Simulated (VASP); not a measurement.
# InGa3P4 (I4/mmm) in VASP: a series of runs

Runs on InGa3P4. Level: PBE. Tasks: relaxation of cell and atoms, single point.

Program: VASP 6.6.1. These are calculated values, not measurements. Logs are shortened: lines on timing, memory, paths and dates and some standing lists are left out, and cuts for length are marked.

### Step 1. The cell of the first run

It takes space group I4/mmm (No. 139, tetragonal). The conventional cell has a = 5.443 Å, b = 5.443 Å, c = 10.887 Å, α = 90.00°, β = 90.00°, γ = 90.00°. Within 3.6 Å of In (site symmetry 4/mmm) lie 6 P at 2.72 Å. Within 3.6 Å of Ga (site symmetry -4m2) lie 6 P at 2.72 Å. Within 3.6 Å of Ga (site symmetry 4/mmm) lie 6 P at 2.72 Å. P (site symmetry mmm) has 2 In at 2.72 Å and 4 Ga at 2.72 Å within 3.6 Å. P (site symmetry 4mm) has 5 Ga at 2.72 Å and 1 In at 2.72 Å within 3.6 Å.

### Step 2. Relaxation of cell and atoms, PBE

Input file INCAR:

```
PREC     = Accurate       # precision mode
ENCUT    = 600            # plane-wave cutoff, eV
EDIFF    = 1E-7           # SCF threshold, eV
ISMEAR   = 0              # smearing method
SIGMA    = 0.1            # smearing width, eV
LREAL    = False          # projectors in reciprocal space
LASPH    = True           # aspherical terms in the spheres
NELM     = 100            # most SCF steps
ALGO     = Normal         # electronic algorithm
ISIF     = 3              # what is computed and relaxed
LWAVE    = False          # write WAVECAR
LCHARG   = False          # write CHGCAR
GGA      = PE             # functional
IBRION   = 2              # ionic algorithm
NSW      = 90             # ionic steps
EDIFFG   = -0.04          # ionic threshold
```

Input file KPOINTS:

```
regular mesh
0
Gamma
  4 4 4
```

Input file POSCAR:

```
InGa3P4
1.0
   -2.7216852300      2.7216852300      5.4433704600
    2.7216852300     -2.7216852300      5.4433704600
    2.7216852300      2.7216852300     -5.4433704600
In Ga P
1 3 4
Direct
    0.0000000000      0.0000000000      0.0000000000
    0.7500000000      0.2500000000      0.5000000000
    0.2500000000      0.7500000000      0.5000000000
    0.5000000000      0.5000000000      0.0000000000
    0.5000000000      0.0000000000      0.5000000000
    0.0000000000      0.5000000000      0.5000000000
    0.2500000000      0.2500000000      0.0000000000
    0.7500000000      0.7500000000      0.0000000000
```

Potentials or basis: VASP PAW PBE potentials, release 64 (In_d, Ga_d, P).

Command:

```
cat potpaw_PBE.64/In_d/POTCAR potpaw_PBE.64/Ga_d/POTCAR potpaw_PBE.64/P/POTCAR > POTCAR
mpirun -np 1 vasp_std > vasp.out
```

OUTCAR:

```text
PREC = Accurate
   ENCUT = 600
   EDIFF = 1E-7
   ISMEAR = 0
   LREAL = False
   LASPH = True
   NELM = 100
   ISIF = 3
   GGA = PE
   IBRION = 2
   NSW = 90
   EDIFFG = -0.04

 ion  position               nearest neighbor table
   1  0.000  0.000  0.000-   5 2.72   6 2.72   7 2.72   8 2.72   6 2.72   5 2.72
   2  0.750  0.250  0.500-   5 2.72   6 2.72   7 2.72   8 2.72   8 2.72   7 2.72
   3  0.250  0.750  0.500-   5 2.72   6 2.72   7 2.72   8 2.72   7 2.72   8 2.72
   4  0.500  0.500  0.000-   5 2.72   6 2.72   7 2.72   8 2.72   5 2.72   6 2.72
   5  0.500  0.000  0.500-   1 2.72   2 2.72   3 2.72   4 2.72   4 2.72   1 2.72
   6  0.000  0.500  0.500-   1 2.72   2 2.72   3 2.72   4 2.72   1 2.72   4 2.72
   7  0.250  0.250  0.000-   1 2.72   2 2.72   3 2.72   4 2.72   3 2.72   2 2.72
   8  0.750  0.750  0.000-   1 2.72   2 2.72   3 2.72   4 2.72   2 2.72   3 2.72

  LATTYP: Found a body centered tetragonal cell.
 ALAT       =     5.4433704600
 C/A-ratio  =     2.0000000000

  Lattice vectors:

 A1 = (  -2.7216852300,   2.7216852300,   5.4433704600)
 A2 = (   2.7216852300,  -2.7216852300,   5.4433704600)
 A3 = (   2.7216852300,   2.7216852300,  -5.4433704600)

Analysis of symmetry for initial positions (statically):
=====================================================================
 Subroutine PRICEL returns:
 Original cell was already a primitive cell.

 Routine SETGRP: Setting up the symmetry group for a
 body centered tetragonal supercell.

 Subroutine GETGRP returns: Found 16 space group operations
 (whereof 16 operations were pure point group operations)
 out of a pool of 16 trial point group operations.

The static configuration has the point symmetry D_4h.

Analysis of symmetry for dynamics (positions and initial velocities):
=====================================================================
 Subroutine PRICEL returns:
 Original cell was already a primitive cell.

 Routine SETGRP: Setting up the symmetry group for a
 body centered tetragonal supercell.

 Subroutine GETGRP returns: Found 16 space group operations
 (whereof 16 operations were pure point group operations)
 out of a pool of 16 trial point group operations.

The dynamic configuration has the point symmetry D_4h.

 Subroutine INISYM returns: Found 16 space group operations
 (whereof 16 operations are pure point group operations),
 and found     1 'primitive' translations

----------------------------------------------------------------------------------------

                                     Primitive cell

  volume of cell :     161.2886

  direct lattice vectors                    reciprocal lattice vectors
    -2.721685230  2.721685230  5.443370460     0.000000000  0.183709708  0.091854854
     2.721685230 -2.721685230  5.443370460     0.183709708  0.000000000  0.091854854
     2.721685230  2.721685230 -5.443370460     0.183709708  0.183709708  0.000000000

  length of vectors
     6.666740054  6.666740054  6.666740054     0.205393698  0.205393698  0.259804761

  position of ions in fractional coordinates (direct lattice)
     0.000000000  0.000000000  0.000000000
     0.750000000  0.250000000  0.500000000
     0.250000000  0.750000000  0.500000000
     0.500000000  0.500000000  0.000000000
     0.500000000  0.000000000  0.500000000
     0.000000000  0.500000000  0.500000000
     0.250000000  0.250000000  0.000000000
     0.750000000  0.750000000  0.000000000

  ion indices of the primitive-cell ions
   primitive index   ion index
                 1           1
                 2           2
                 3           3
                 4           4
                 5           5
                 6           6
                 7           7
                 8           8

----------------------------------------------------------------------------------------

 KPOINTS: regular mesh

Automatic generation of k-mesh.
 Grid dimensions read from file:
 generate k-points for:    4    4    4

 Generating k-lattice:

  Cartesian coordinates                     Fractional coordinates (reciprocal lattice)
     0.000000000  0.045927427  0.022963714     0.250000000  0.000000000  0.000000000
     0.045927427  0.000000000  0.022963714     0.000000000  0.250000000  0.000000000
     0.045927427  0.045927427  0.000000000     0.000000000  0.000000000  0.250000000

  Length of vectors
     0.051348425  0.051348425  0.064951190

  Shift w.r.t. Gamma in fractional coordinates (k-lattice)
     0.000000000  0.000000000  0.000000000

 Subroutine IBZKPT returns following result:
 ===========================================

 Found     13 irreducible k-points:

 Following reciprocal coordinates:
            Coordinates               Weight
  0.000000  0.000000  0.000000      1.000000
  0.250000  0.000000  0.000000      8.000000
  0.500000  0.000000  0.000000      4.000000
  0.250000  0.250000  0.000000      8.000000
  0.500000  0.250000  0.000000     16.000000
 -0.250000  0.250000  0.000000      4.000000
  0.500000  0.500000  0.000000      2.000000
  0.250000  0.250000  0.250000      2.000000
 -0.250000  0.250000  0.250000      4.000000
  0.500000  0.500000  0.250000      4.000000
 -0.250000  0.500000  0.250000      8.000000
 -0.250000 -0.250000  0.250000      2.000000
  0.500000  0.500000  0.500000      1.000000
   k-points           NKPTS =     13   k-points in BZ     NKDIM =     13   number of bands    NBANDS=     43
   number of dos      NEDOS =    301   number of ions     NIONS =      8
   total plane-waves  NPLWV = 157464
   dimension x,y,z NGX =    54 NGY =   54 NGZ =   54
   dimension x,y,z NGXF=   108 NGYF=  108 NGZF=  108
   ions per type =               1   3   4
   NGX,Y,Z   is equivalent  to a cutoff of  13.47, 13.47, 13.47 a.u.
   NGXF,Y,Z  is equivalent  to a cutoff of  26.93, 26.93, 26.93 a.u.
 SYSTEM =  unknown system
   PREC   = accura    normal or accurate (medium, high low for compatibility)
   ISTART =      0    job   : 0-new  1-cont  2-samecut
   ICHARG =      2    charge: 1-file 2-atom 10-const
   ISPIN  =      1    spin polarized calculation?
   LNONCOLLINEAR =      F non collinear calculations
   LSORBIT =      F    spin-orbit coupling
   LASPH  =      T    aspherical Exc in radial PAW
   ENCUT  =  600.0 eV  44.10 Ry    6.64 a.u.  13.32 13.32 13.32*2*pi/ulx,y,z
   NELM   =    100;   NELMIN=  2; NELMDL= -5     # of ELM steps
   EDIFF  = 0.1E-06   stopping-criterion for ELM
   LREAL  =      F    real-space projection
   EDIFFG = -.4E-01   stopping-criterion for IOM
   NSW    =     90    number of steps for IOM
   IBRION =      2    ionic relax: 0-MD 1-quasi-New 2-CG
   NFREE  =      1    steps in history (QN), initial steepest desc. (CG)
   ISIF   =      3    stress and relaxation
   ISYM   =      2    0-nonsym 1-usesym 2-fastsym
   POTIM  = 0.5000    time-step for ionic-motion
   TEBEG  =    0.0;   TEEND  =   0.0 temperature during run
   PSTRESS=    0.0 pullay stress
   NELECT =      72.0000    total number of electrons
   NUPDOWN=      -1.0000    fix difference up-down
   EMIN   =  10.00;   EMAX   =-10.00  energy-range for DOS
   EFERMI =   0.00;   METHOD = LEGACY
   ISMEAR =     0;   SIGMA  =   0.10  broadening in eV -4-tet -1-fermi 0-gaus
   EFERMI_NEDOS =   21; number of points for ismear=-14 and -15
   IALGO  =     38    algorithm
   IMIX   =      4    mixing-type and parameters
     AMIX     =   0.40;   BMIX     =  1.00
     AMIX_MAG =   1.60;   BMIX_MAG =  1.00
  volume/ion in A,a.u.               =      20.16       136.05
  Fermi-wavevector in a.u.,A,eV,Ry     =   1.251174  2.364376 21.299061  1.565437
  Thomas-Fermi vector in A             =   2.385134
   LORBIT       =      0    0 simple, 1 ext, 2 COOP (PROOUT), +10 PAW based schemes
   GGA     = PE    functional components
   LHFCALC =     F    Hartree Fock is set to
   AEXX    =    0.0000 exact exchange contribution
   IVDW    =     0    specifies the selected vdW correction
   LEPSILON=     F    determine dielectric tensor
   LRPA    =     F    only Hartree local field effects (RPA)
 conjugate gradient relaxation of ions
 non-spin polarized calculation
 Gauss-broadening in eV      SIGMA  =   0.10
  energy-cutoff  :      600.00
  volume of cell :      161.29
 maximum number of plane-waves:      5436
 NGX is ok and might be reduce to    54

--------------------------------------- Ionic step        1  -------------------------------------------

 number of electron      71.9999990 magnetization

 Free energy of the ion-electron system (eV)
  ---------------------------------------------------
  ext. energy  EPLUGINS =         0.00000000
  ---------------------------------------------------
  free energy    TOTEN  =       -32.01925116 eV

  energy without entropy =      -31.96191646  energy(sigma->0) =      -31.99058381

------------------------ aborting loop because EDIFF is reached ----------------------------------------

  FORCE on cell =-STRESS in cart. coord.  units (eV):
  Direction    XX          YY          ZZ          XY          YZ          ZX
  --------------------------------------------------------------------------------------
  -------------------------------------------------------------------------------------
  Total       -5.7415709     -5.7415709     -6.5761350      0.0000000      0.0000000      0.0000000
  in kB      -57.0344998    -57.0344998    -65.3247307      0.0000000      0.0000000      0.0000000
  external PRESSURE =     -59.7979101 kB  Pullay stress =       0.0000000 kB
[... 107 lines left out ...]
  FREE ENERGIE OF THE ION-ELECTRON SYSTEM (eV)
  ---------------------------------------------------
  free  energy   TOTEN  =       -32.3355648557 eV

  energy  without entropy=      -32.2934527624  energy(sigma->0) =      -32.31450881

[... ionic steps 4 to 7 ...]

--------------------------------------- Ionic step        8  -------------------------------------------

 number of electron      72.0000000 magnetization

------------------------ aborting loop because EDIFF is reached ----------------------------------------

  FORCE on cell =-STRESS in cart. coord.  units (eV):
  Direction    XX          YY          ZZ          XY          YZ          ZX
  --------------------------------------------------------------------------------------
  -------------------------------------------------------------------------------------
  Total       -0.4526259     -0.4526259      0.2402893      0.0000000     -0.0000000     -0.0000000
  in kB       -4.9351715     -4.9351715      2.6199757      0.0000000     -0.0000000     -0.0000000
  external PRESSURE =      -2.4167891 kB  Pullay stress =       0.0000000 kB
[... 69 lines left out ...]
  energy  without entropy=      -32.4245614956  energy(sigma->0) =      -32.43370361

--------------------------------------- Ionic step       10  -------------------------------------------

 number of electron      71.9999982 magnetization

 Free energy of the ion-electron system (eV)
  ---------------------------------------------------
  ext. energy  EPLUGINS =         0.00000000
  ---------------------------------------------------
  free energy    TOTEN  =       -32.44319392 eV

  energy without entropy =      -32.42436323  energy(sigma->0) =      -32.43377857

 E-fermi :   6.5650     XC(G=0): -10.7607

 val. band max:        6.5261323673   @ k =   0.2500   0.2500   0.2500
 cond. band min:       6.5750782464   @ k =   0.2500   0.2500   0.2500
 fundamental gap:      0.0489458791
 Fermi energy:         6.5649945338

 k-point     1 :       0.0000    0.0000    0.0000
  band No.  band energies     occupation
      1      -8.3130      2.00000
      2      -8.2830      2.00000
      3      -8.2758      2.00000
      4      -8.1597      2.00000
      5      -8.1589      2.00000
      6      -8.1512      2.00000
[... 622 lines left out ...]
  FREE ENERGIE OF THE ION-ELECTRON SYSTEM (eV)
  ---------------------------------------------------
  free  energy   TOTEN  =       -32.4431939189 eV

  energy  without entropy=      -32.4243632283  energy(sigma->0) =      -32.43377857

 reached required accuracy - stopping structural energy minimisation
```

Run time: 11 min. Hardware: 1 thread of AMD EPYC 9R45 (Zen 5), shared host; peak memory 0.45 GiB.

What came out:

```yaml
Free_energy: -32.4432 eV
Relaxed_volume: 18.34 Å³/atom
Relaxed_cell: a = 6.512 Å, b = 6.512 Å, c = 6.512 Å, α = 132.62°, β = 132.62°, γ = 69.25°
Space_group_after_relaxing_to_0.1_Å: I4/mmm (No. 139)
Energy_gained_by_relaxing: 53.0 meV/atom
Ionic_steps: 10
Pressure_after_relaxing: -0.1 GPa
Largest_force_after_relaxing: 0.038 eV/Å
Band_gap_on_the_k_mesh: zero (bands 36 and 37 overlap by 1.84 eV)
```

Forces in eV/Å, atoms in the order of the input:
```
In   0.000  0.000  0.000
Ga   0.000  0.000  0.000
Ga   0.000  0.000  0.000
Ga   0.000  0.000  0.000
P    0.000  0.000  0.000
P    0.000  0.000  0.000
P    0.000  0.000  0.038
P    0.000  0.000 -0.038
```

The path:
```tsv
step	energy change (eV)	largest force (eV/Å)	pressure (GPa)	volume (Å³)
1	0.0000	0.4325	-5.98	161.29
2	-0.3091	0.6457	1.44	144.35
3	-0.3163	0.6212	0.30	146.34
4	-0.3515	0.5143	0.34	146.08
5	-0.4050	0.0692	0.75	145.32
6	-0.4079	0.0570	-0.80	148.08
7	-0.4100	0.0604	-0.22	146.98
8	-0.4141	0.0648	-0.24	146.94
9	-0.4236	0.0580	-0.21	146.81
10	-0.4239	0.0384	-0.09	146.73
```

Final structure:
```xyz
8
Lattice="-2.6164 2.6164 5.3588 2.6164 -2.6164 5.3588 2.6164 2.6164 -5.3588" Properties=species:S:1:pos:R:3 pbc="T T T"
In    0.0000    0.0000   10.7176
Ga    0.0000    2.6164    2.6794
Ga    2.6164    0.0000    2.6794
Ga    0.0000    0.0000    5.3588
P     2.6164    0.0000    5.3588
P     0.0000    2.6164    5.3588
P     0.0000    0.0000    2.8669
P     0.0000    0.0000    7.8507
```

Caveat: spin-orbit coupling is left out, which moves the levels of the heavy elements.

(Continued in part 2 of 2.)

The gap in the log of VASP goes by the Fermi energy; the results here count the filled bands.